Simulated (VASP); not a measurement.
Wanted: the native input for a VASP 6.6.1 run.

- Task: relaxation of cell and atoms
- Functional: PBE
- Potentials or basis: VASP PAW PBE potentials, release 64 (Br)
- Cutoff: 600 eV
- k mesh: 14 × 14 × 14
- Occupations: methfessel-paxton, width 0.02 eV
- Spin: no spin polarisation
- Dipole correction: no
- Further INCAR settings: ALGO = Normal; EDIFF = 1e-06; IBRION = 2; EDIFFG = -0.03; NSW = 80; ISIF = 3

The structure of Br lies in POSCAR:

```
Br
1.0
    3.0974118018      0.0000000000      0.0000000000
    0.0000000000      3.0974118018      0.0000000000
    0.0000000000      0.0000000000      3.0974118018
Br
1
Direct
    0.0000000000      0.0000000000      0.0000000000
```

These files were run (other wordings do the same):

INCAR

```
  PREC = Accurate
  ENCUT = 600
  EDIFF = 1E-6
  ISMEAR = 1
  SIGMA = 0.02
  LREAL = False
  LASPH = True
  NELM = 60
  ALGO = Normal
  ISIF = 3
  LWAVE = False
  LCHARG = False
  GGA = PE
  IBRION = 2
  NSW = 80
  EDIFFG = -0.03
```

KPOINTS

```
regular mesh
0
Gamma
  14 14 14
```

Potentials or basis: VASP PAW PBE potentials, release 64 (Br).

Command:

```console
$ cat potpaw_PBE.64/Br/POTCAR > POTCAR
$ mpirun -np 1 vasp_std > vasp.out
```

Results of the run:

```
Pressure after relaxing : 0.0 GPa
Band gap on the k mesh  : zero (an odd number of electrons rules out a gap without spin polarisation)
```

Caveat: an odd number of electrons without spin polarisation forces a metal; a magnetic or distorted state may lie lower.

It took 9.9 s on 1 thread of AMD EPYC 9R45 96-Core Processor (Zen 5) (shared host), peak memory 0.14 GiB.
